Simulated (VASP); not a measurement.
Set up this calculation in VASP 6.6.1, as the native input.

```
Task                   : single point
Functional             : PBE
Potentials or basis    : VASP PAW PBE potentials, release 64 (Li_sv, H)
Cutoff                 : 750 eV
k mesh                 : 8 × 8 × 8
Occupations            : gaussian, width 0.1 eV
Spin                   : no spin polarisation
Dipole correction      : no
Further INCAR settings : ALGO = Normal; EDIFF = 1e-06; NBANDS = 9
```

The structure of LiH lies in POSCAR:

```
LiH
1.0
    0.0000000000      2.0325000000      2.0325000000
    2.0325000000      0.0000000000      2.0325000000
    2.0325000000      2.0325000000      0.0000000000
Li H
1 1
Direct
    0.0000000000      0.0000000000      0.0000000000
    0.5000000000      0.5000000000      0.5000000000
```

The input as run:

INCAR

```
PREC = Accurate
ENCUT = 750
EDIFF = 1E-6
ISMEAR = 0
SIGMA = 0.1
LREAL = False
LASPH = True
NELM = 120
ALGO = Normal
ISIF = 2
LWAVE = False
LCHARG = True
GGA = PE
LELF = True
LVHAR = True
NBANDS = 9
GGA_COMPAT = False
```

KPOINTS

```
Automatic mesh
0
Gamma
  8 8 8
```

Potentials or basis: VASP PAW PBE potentials, release 64 (Li_sv, H).

Command:

```sh
$ cat potpaw_PBE.64/Li_sv/POTCAR potpaw_PBE.64/H/POTCAR > POTCAR
$ mpirun -np 1 vasp_std > vasp.out
```

It gave:

```yaml
Pressure: -1.6 GPa
Band_gap_on_the_k_mesh: 3.01 eV
```

Run time: 7.2 s on 1 thread of AMD EPYC 7R13 Processor (Zen 3), on a shared host, peak memory 0.12 GiB.
